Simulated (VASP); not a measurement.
A run of VASP 6.6.1 is set up as follows.

File INCAR:

```
PREC = Accurate ; ENCUT = 520
EDIFF = 1E-7 ; ISMEAR = -1
SIGMA = 0.2585 ; LREAL = Auto
LASPH = True ; NELM = 60
ALGO = Normal ; ISIF = 2
LWAVE = False ; LCHARG = False
GGA = PE ; NBANDS = 122
```

File KPOINTS:

```
regular mesh
0
Gamma
  3 3 3
```

POSCAR

```
SnO2
1.0
    6.7155290000      0.0495070000     -0.2513230000
    0.0495070000      6.9412360000     -0.0896220000
   -0.2513230000     -0.0896220000      7.0388050000
Sn O
8 16
Direct
    0.4762711525      0.7216815060      0.5868707048
    0.2007712822      0.1706460966      0.7820965235
    0.6873735401      0.1728190956      0.8165691481
    0.4716402373      0.6969408634      0.0715908549
    0.9364626891      0.9135576907      0.3341266975
    0.4640232065      0.1471093887      0.3096727858
    0.0246357912      0.3859751074      0.2112450040
    0.9706573222      0.7073274194      0.8520376817
    0.6185806864      0.9792544922      0.6068986781
    0.5140095076      0.3999373008      0.5175812618
    0.5449414284      0.8140255687      0.3308505083
    0.3475047849      0.9683707963      0.0410372308
    0.9473932821      0.7253487356      0.5486828318
    0.1619829859      0.7615193259      0.5231871678
    0.0385833219      0.6538241926      0.1734602099
    0.7934050346      0.1704630045      0.2898777954
    0.6558044456      0.6564591142      0.8578729243
    0.9625676688      0.0793892206      0.6631463188
    0.5659948257      0.3333032715      0.0063031211
    0.1619705661      0.1195441044      0.3647405017
    0.9255391209      0.9801807714      0.0293267031
    0.2573381497      0.6915575523      0.8447583958
    0.9387194864      0.3459129995      0.8897790306
    0.3198986510      0.3795117646      0.1345437292
```

Potentials or basis: VASP PAW PBE potentials, release 64 (Sn_d, O).

Command:

```console
$ cat potpaw_PBE.64/Sn_d/POTCAR potpaw_PBE.64/O/POTCAR > POTCAR
$ mpirun -np 1 vasp_std > vasp.out
```

Q: Predict the pressure.

A: 1.9 GPa.

Q: Estimate the largest force.

A: 4.655 eV/Å.

Q: Estimate the band gap on the k mesh.

A: 0.17 eV (least direct gap 0.21 eV).

Stress tensor (GPa, compression positive):
```
 3.55 -0.11 -0.65
-0.11 -1.57  0.59
-0.65  0.59  3.70
```

Caveat: the atoms stand as in a frame of molecular dynamics; so wide a smearing shifts energies and pressures; semilocal functionals underestimate gaps, and a narrow one can read as zero; spin-orbit coupling is left out, which moves the levels of the heavy elements.

Run time: the PBE single point behind this (24 atoms in its input) took 25 min of wall time on one MPI rank of Intel Xeon Platinum 8259CL (Skylake/Cascade Lake). The host was shared with other jobs, which can slow a run.
